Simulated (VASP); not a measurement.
## PbSe: single point with PBE+D3(BJ)

PbSe:

```
Pb Se
1.0
    -0.16869    2.72971    3.06709
     2.72971   -0.16869    3.06709
     2.56102    2.56102    0.00000
Pb Se
1 1
Direct
  0.00000 0.00000 0.00000
  0.50000 0.50000 0.50000
```

```json
{
  "Program": "VASP 6.6.1",
  "Task": "single point",
  "Functional": "PBE",
  "Dispersion": "D3(BJ)",
  "Potentials or basis": "VASP PAW PBE potentials, release 64 (Pb_d, Se)",
  "Cutoff": "520 eV",
  "k mesh": "10 × 10 × 10",
  "Occupations": "gaussian, width 0.03 eV",
  "Spin": "no spin polarisation"
}
```

```
Pressure                   : 22.6 GPa
Band gap on the k mesh     : zero (bands 10 and 11 overlap by 0.81 eV)
Dispersion energy per atom : -0.466 eV
```

Stress tensor (GPa, compression positive):
```
32.65 -0.01  0.00
-0.01 32.65  0.00
 0.00  0.00  2.57
```

Levels at points of the mesh, in eV from the Fermi level:
| k point | band 7 | band 8 | band 9 | band 10 | band 11 | band 12 | band 13 | band 14 |
| --- | --- | --- | --- | --- | --- | --- | --- | --- |
| (0.00, 0.00, 0.00) | -5.84 | -4.09 | -2.55 | -2.47 | 3.24 | 5.36 | 5.75 | 6.55 |
| (0.50, 0.00, 0.00) | -10.80 | -2.78 | -1.59 | -0.67 | 1.25 | 1.80 | 2.47 | 8.84 |
| (0.50, 0.50, 0.00) | -7.26 | -7.01 | -5.39 | -3.66 | 3.32 | 6.09 | 7.20 | 7.23 |
| (0.00, 0.00, 0.50) | -10.14 | -2.62 | -2.41 | -0.74 | 0.05 | 0.56 | 0.90 | 8.57 |
| (0.50, 0.00, 0.50) | -8.02 | -7.20 | -5.63 | -4.20 | 2.55 | 4.85 | 6.37 | 8.39 |

Wall time 53 s on 1 thread of Intel(R) Xeon(R) 6975P-C (Granite Rapids) (shared host), peak memory 0.28 GiB.

Caveat: the stress differs along the axes, from 3 to 33 GPa; spin-orbit coupling is left out, which moves the levels of the heavy elements.
